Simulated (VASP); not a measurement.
Si3As, 4 atoms in the cell. It takes space group Pm-3m (No. 221, cubic). The conventional cell has a = 4.019 Å, b = 4.019 Å, c = 4.019 Å, α = 90.00°, β = 90.00°, γ = 90.00°. Within 3.7 Å of Si (site symmetry 4/mmm) lie 8 Si at 2.84 Å and 4 As at 2.84 Å. As (site symmetry m-3m) has 12 Si at 2.84 Å within 3.7 Å. The cell was generated, and may not be a known phase.

```yaml
Program: VASP 6.6.1
Task: single point
Functional: PBE
Potentials_or_basis: VASP PAW PBE potentials, release 64 (Si, As)
Cutoff: 520 eV
k_mesh: 12 × 12 × 12
Occupations: gaussian, width 0.1 eV
Spin: no spin polarisation
Dipole_correction: no
Further_INCAR_settings: ALGO = Normal; EDIFF = 1e-06; NBANDS = 16
```

Potentials or basis: VASP PAW PBE potentials, release 64 (Si, As).

Launch:

```console
$ cat potpaw_PBE.64/Si/POTCAR potpaw_PBE.64/As/POTCAR > POTCAR
$ mpirun -np 1 vasp_std > vasp.out
```

Hardware: 1 thread of Intel Xeon 8481C, with other jobs on the host.

Q: Estimate the wall time of this run.

A: It took 28 s on 1 thread of Intel Xeon 8481C, with other jobs on the host, peak memory 0.22 GiB. Counts: scf iterations 11, k points 84.
